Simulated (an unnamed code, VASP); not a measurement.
**Two plane-wave programs on PtSe2**

```xyz
3
Lattice="2.6741 -3.7948 0.0000 2.6741 3.7948 0.0000 0.0000 0.0000 3.9501" Properties=species:S:1:pos:R:3 pbc="T T T"
Pt    0.0000    0.0000    2.2136
Se    1.3371    1.8974    1.3897
Se    1.3371   -1.8974    1.3897
```

Alike in both runs: functional PBE; k mesh 10 × 10 × 12; occupations gaussian, width 0.1 eV; no spin polarisation.

The unnamed code relaxed the structure, and its values are those at the end. VASP's run is a single point on that final structure, the one shown.

|  | VASP | unnamed code |
| --- | --- | --- |
| version | VASP 6.6.1 | unnamed code |
| potentials or method | VASP PAW PBE potentials, release 64 (Pt, Se) | scalar-relativistic, plane waves, PAW |
| plane-wave cutoff (eV) | 520 | 420 |
| valence electrons in the cell | 22 | 50 |

The unnamed code gave:

| Item | Value |
| --- | --- |
| gap on the k mesh at the Fermi level (eV) | none |
| pressure (GPa) | 0.0 |
| rms of the force components (eV/Å) | 0.000 |

Q: Estimate VASP's values.

A: gap on the k mesh at the Fermi level (eV): none; pressure (GPa): 0.0; rms of the force components (eV/Å): 0.010.

A gap of «none» marks a metal or a gap that the smearing closes. The functional is the same, so the differences come from potentials, cutoffs and numerics. VASP's potentials hold 22 valence electrons a cell and the unnamed code's 50, so a difference there can come from the potentials and not from the codes.

Neither program's run includes spin-orbit coupling.

How long it took:

- unnamed code: 8.2 min of wall time on 1 thread of an Arm Neoverse V1, started by `dft run input.yaml --threads 1 --pin off --max-ram 2560MiB --backend cpu --events-out ev --progress --plain --runs-dir out`.

Each time is that of a single run on a host shared with other jobs, which can slow it. The unnamed code's time covers its whole relaxation, of 9 steps. The unnamed code was a development build. These times show the scale of the cost.
